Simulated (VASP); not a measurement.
Input of a VASP 6.6.1 run:

File INCAR:

```
SYSTEM = MnPt3
PREC     = Accurate       ! precision mode
ENCUT    = 500            ! plane-wave cutoff, eV
EDIFF    = 1E-6           ! SCF threshold, eV
ISMEAR   = 0              ! smearing method
SIGMA    = 0.05           ! smearing width, eV
LREAL    = .False.        ! projectors in reciprocal space
LASPH    = .True.         ! aspherical terms in the spheres
NELM     = 200            ! most SCF steps
ALGO     = Normal         ! electronic algorithm
ISIF     = 2              ! what is computed and relaxed
LWAVE    = .False.        ! write WAVECAR
LCHARG   = .False.        ! write CHGCAR
ISPIN    = 2              ! spin polarisation
MAGMOM   = 3.93 0 0 0     ! initial moments
LORBIT   = 11             ! projections on sites
LMAXMIX  = 4              ! l up to which the mixer works
NBANDS   = 34             ! bands
GGA_COMPAT= .False.
```

File KPOINTS:

```
Automatic mesh
0
Gamma
  10 10 10
  0 0 0
```

File POSCAR:

```
MnPt3
1.0
    3.8422971783      0.0000000000      0.0000000000
    0.0000000000      3.8422971783      0.0000000000
    0.0000000000      0.0000000000      3.8422971783
Mn Pt
1 3
Direct
    0.0000000000      0.0000000000      0.0000000000
    0.0000000000      0.5000000000      0.5000000000
    0.5000000000      0.0000000000      0.5000000000
    0.5000000000      0.5000000000      0.0000000000
```

Potentials or basis: VASP PAW LDA potentials, release 64 (Mn_pv, Pt).

The run is started by

```bash
$ cat potpaw_LDA.64/Mn_pv/POTCAR potpaw_LDA.64/Pt/POTCAR > POTCAR
$ mpirun -np 1 vasp_std > vasp.out
```

(1) Estimate the net moment.

(2) Estimate the pressure.

(3) Predict the site moments.

Answers

(1) 4.10 μB per cell.

(2) 0.3 GPa.

(3) Mn +3.52; Pt +0.14 μB.

Timing: the LDA single point behind this (4 atoms in its input) took 3.2 min of wall time on one MPI rank of virtual AMD Turin. The host was shared, so the time is rough.
